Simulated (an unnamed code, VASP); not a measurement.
**SiC4 in VASP and in the unnamed code**

File INCAR:

```
ALGO = Normal
EDIFF = 1E-7
EDIFFG = -0.04
ENCUT = 910
GGA = PE
GGA_COMPAT = F
IBRION = 2
ISIF = 3
ISMEAR = 0
LASPH = T
LCHARG = F
LREAL = F
LWAVE = F
NELM = 120
NELMIN = 4
NSW = 90
PREC = Accurate
SIGMA = 0.1
```

KPOINTS

```
k-points
0
Gamma
  6 6 4
```

File POSCAR:

```
SiC4
1.0
    4.2855224300      0.0000000000      0.0000000000
   -2.1427612100      3.7113712900      0.0000000000
    0.0000000000      0.0000000000      4.8636660100
Si C
1 4
Direct
    0.0000000000      0.0000000000      0.0000000000
    0.3333333300      0.6666666700      0.7997713400
    0.3333333300      0.6666666700      0.2002286600
    0.6666666700      0.3333333300      0.2002286600
    0.6666666700      0.3333333300      0.7997713400
```

Input for the unnamed code:

```yaml
crystal:
  lattice:
    - [4.28552243, 0.0, 0.0]
    - [-2.14276121, 3.71137129, 0.0]
    - [0.0, 0.0, 4.86366601]
  atoms:
    - { symbol: Si, position: [0.0, 0.0, 0.0] }
    - { symbol: C, position: [0.33333333, 0.66666667, 0.79977134] }
    - { symbol: C, position: [0.33333333, 0.66666667, 0.20022866] }
    - { symbol: C, position: [0.66666667, 0.33333333, 0.20022866] }
    - { symbol: C, position: [0.66666667, 0.33333333, 0.79977134] }
basis:
  ecutwfc: 420
kpoints:
  mp_grid: { grid: [6, 6, 4] }
hamiltonian:
  xc: pbe
scf:
  occupations: { method: gaussian, width: 0.1 }
  lower_state_search: "off"
output:
  forces: true
  stress: true
  eigenvalues: true
relax:
  adjacent_minimum: "off"
  f_tol: 0.04
  max_steps: 70
  cell: { stress_tol: 0.4 }
```

Alike in both runs: task relaxation of cell and atoms; functional PBE; k mesh 6 × 6 × 4; occupations gaussian, width 0.1 eV; no spin polarisation.

|  | VASP | unnamed code |
| --- | --- | --- |
| version | VASP 6.6.1 | unnamed code |
| potentials or method | VASP PAW PBE potentials, release 64 (Si, C_h), cutoff 910 eV | scalar-relativistic, plane waves, PAW |
| valence electrons in the cell | 20 | 20 |

The unnamed code gave:

* gap on the k mesh at the Fermi level, each at its own relaxed structure (eV): none
* relaxed volume (Å³/atom): 11.23
* relaxed cell length with the largest relative difference (Å): 5.431

Q: Which values does VASP return?

A: gap on the k mesh at the Fermi level, each at its own relaxed structure (eV): none; relaxed volume (Å³/atom): 10.47; relaxed cell length with the largest relative difference (Å): 5.052.

A gap of «none» marks a metal or a gap that the smearing closes. One of these differences is far larger than is usual between the two programs; its cause wasn't traced.

Noted on VASP's run: the cutoff is short for stress, so the pressure is rough; the volume moved by over 15 %.

Time and hardware:

- unnamed code: 32 s of wall time on 1 thread of an Arm Neoverse V1, started by `dft run input.yaml --threads 1 --pin off --max-ram 2560MiB --backend cpu --events-out ev --progress --plain --runs-dir out`.

Each run was timed once on a shared host, so it is rough. The unnamed code's time covers its whole relaxation, of 15 steps. The unnamed code was a development build. These times show the scale of the cost.
